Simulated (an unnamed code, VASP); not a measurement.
**One calculation of Ti4C3, two programs**

```
Ti C
1.0
     4.31034    0.00000    0.00000
     0.00000    4.31034    0.00000
     0.00000    0.00000    4.31034
Ti C
4 3
Cartesian
  0.0000 0.0000 0.0000
  0.0000 2.1552 2.1552
  2.1552 0.0000 2.1552
  2.1552 2.1552 0.0000
  2.1552 0.0000 0.0000
  0.0000 2.1552 0.0000
  0.0000 0.0000 2.1552
```

Alike in both runs: functional PBE; k mesh 4 × 4 × 4; occupations gaussian, width 0.1 eV; no spin polarisation.

The unnamed code relaxed the structure, and its values are those at the end. VASP's run is a single point on that final structure, the one shown.

```csv
,VASP,unnamed code
version,VASP 6.6.1,unnamed code
potentials or method,"VASP PAW PBE potentials, release 64 (Ti_sv, C)","scalar-relativistic, plane waves, PAW"
plane-wave cutoff (eV),520,420
valence electrons in the cell,60,60
```

|  | VASP | unnamed code | unnamed code less VASP |
| --- | --- | --- | --- |
| gap on the k mesh at the Fermi level (eV) | none | none | - |
| pressure (GPa) | 0.0 | -0.1 | -0.17 |

A gap of «none» marks a metal or a gap that the smearing closes.

The k mesh is coarse, so the values compare programs but aren't converged.

How long it took:

- unnamed code: 8.7 s of wall time on 1 thread of an Intel Xeon 6975P-C (Granite Rapids), started by `dft run input.yaml --threads 1 --pin off --max-ram 2048MiB --backend cpu --events-out ev --progress --plain --runs-dir out`.

Each run was timed once on a host shared with other jobs, which can slow it. The unnamed code's time covers its whole relaxation, of 6 steps. The unnamed code was a development build.
